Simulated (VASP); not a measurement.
The system is TlCl.

```
Tl Cl
1.0
     3.83400    0.00000    0.00000
     0.00000    3.83400    0.00000
     0.00000    0.00000    3.83400
Tl Cl
1 1
Direct
  0.00000 0.00000 0.00000
  0.50000 0.50000 0.50000
```

```yaml
Program: VASP 6.6.1
Task: relaxation of cell and atoms
Functional: LDA
Potentials_or_basis: VASP PAW LDA potentials, release 64 (Tl_d, Cl)
Cutoff: 500 eV
k_mesh: 7 × 7 × 7
Occupations: fermi-dirac, width 0.05 eV
Spin: no spin polarisation
```

At the start: pressure -3.2 GPa; volume 28.18 Å³/atom.

Problem. Where does the relaxation end?

Solution. Over 3 steps the energy falls by 33.2 meV/atom and the volume is 25.25 Å³/atom (-10.4 %); space group Pm-3m (No. 221, to 0.05 Å).

Step by step:
```
step  energy change (eV)  largest force (eV/Å)  pressure (GPa)  volume (Å³)
   1              0.0000                0.0000           -3.19        56.36
   2             -0.0614                0.0000           -1.03        51.91
   3             -0.0663                0.0000           -0.06        50.50
```

Final structure:
```
Tl Cl
1.0
     3.69615    0.00000    0.00000
     0.00000    3.69615    0.00000
     0.00000    0.00000    3.69615
Tl Cl
1 1
Direct
  0.00000 0.00000 0.00000
  0.50000 0.50000 0.50000
```

Caveat: the volume moved by -10 % from the deposited cell, more than functionals usually miss.

Timing: the LDA cell relaxation behind this (2 atoms in its input) took 13 s of wall time on one MPI rank of Intel Xeon 6975P-C (Granite Rapids). Launch command: `mpirun -np 1 vasp_std > vasp.out`. The host was shared with other jobs.
